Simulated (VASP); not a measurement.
Cd2Se: single point with PBEsol

The system is Cd2Se.

```xyz
3
Lattice="4.0254 0.0000 0.0000 -2.0127 3.4861 0.0000 0.0000 0.0000 5.9012" Properties=species:S:1:pos:R:3 pbc="T T T"
Cd    2.0127    1.1620    3.4152
Cd    0.0000    2.3241    5.5042
Se    0.0000    2.3241    2.1581
```

This cell differs from its parent crystal: S replaced by Se, lengths x 1.023, strained.

- Program: VASP 6.6.1
- Task: single point
- Functional: PBEsol
- Potentials or basis: VASP PAW PBE potentials, release 64 (Cd, Se)
- Cutoff: 500 eV
- k mesh: 6 × 6 × 4
- Occupations: gaussian, width 0.1 eV
- Spin: no spin polarisation

```
Pressure               : 0.0 GPa
Largest force          : 0.531 eV/Å
Band gap on the k mesh : 0.10 eV (least direct gap 0.47 eV)
```

Forces on the atoms (eV/Å):
```
Cd   0.000  0.000  0.444
Cd   0.000  0.000 -0.531
Se   0.000  0.000  0.086
```

Stress tensor (GPa, compression positive):
```
-0.08  0.00  0.00
 0.00 -0.08  0.00
 0.00  0.00  0.10
```

Levels at points of the mesh, in eV from the valence-band top:
| k point | band 12 | band 13 | band 14 | band 15 | band 16 | band 17 | band 18 | band 19 |
| --- | --- | --- | --- | --- | --- | --- | --- | --- |
| (0.00, 0.00, 0.00) | -4.61 | -3.90 | -0.59 | -0.59 | 2.81 | 5.16 | 6.34 | 6.34 |
| (0.50, 0.00, 0.00) | -4.78 | -3.15 | -1.62 | -1.50 | 0.45 | 2.68 | 4.22 | 5.58 |
| (0.00, 0.00, 0.50) | -6.08 | -0.49 | -0.49 | -0.13 | 0.84 | 4.32 | 5.92 | 5.92 |
| (0.50, 0.00, 0.50) | -4.40 | -3.95 | -1.39 | -1.15 | 1.64 | 2.94 | 4.11 | 5.34 |

Run time: 30 s on 1 thread of Intel Xeon 8481C, with other jobs on the host, peak memory 0.21 GiB.

Caveat: the cell differs from its parent crystal (S replaced by Se, lengths x 1.023, strained); the PAW data sets were made with another functional, which shifts forces and pressure a little. A k mesh can miss the band edges.
